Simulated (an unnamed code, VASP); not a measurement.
NbSeS: VASP beside the unnamed code

```xyz
3
Lattice="3.4449 0.0000 0.0000 -1.7225 2.9834 0.0000 0.0000 0.0000 32.0000" Properties=species:S:1:pos:R:3 pbc="T T T"
Nb    0.0000    0.0000   16.0780
S     0.0000    1.9889   17.5603
Se    0.0000    1.9889   14.3617
```

Change from the starting cell: biaxial strain +0.020, atoms relaxed.

Alike in both runs: functional PBE; dispersion D3(BJ); k mesh 15 × 15 × 1; occupations gaussian, width 0.1 eV; no spin polarisation.

The unnamed code relaxed the structure, and its values are those at the end. VASP's run is a single point on that final structure, the one shown.

```csv
,VASP,unnamed code
version,VASP 6.6.1,unnamed code
potentials or method,"VASP PAW PBE potentials, release 64 (Nb_sv, S, Se), cutoff 400 eV","scalar-relativistic, plane waves, PAW"
valence electrons in the cell,25,35
```

The unnamed code gave:

| Quantity | Value |
| --- | --- |
| gap on the k mesh at the Fermi level (eV) | none |
| rms of the force components (eV/Å) | 0.000 |
| work function, face that differs most (eV) | 5.88 |

**Question.** What did VASP give for the same quantities?

**Answer.** gap on the k mesh at the Fermi level (eV): none; rms of the force components (eV/Å): 0.006; work function, face that differs most (eV): 5.87.

A gap of «none» marks a metal or a gap that the smearing closes. VASP's potentials hold 25 valence electrons a cell and the unnamed code's 35, so a difference there can come from the potentials and not from the codes. The unnamed code's warnings: stress scf threshold loose.
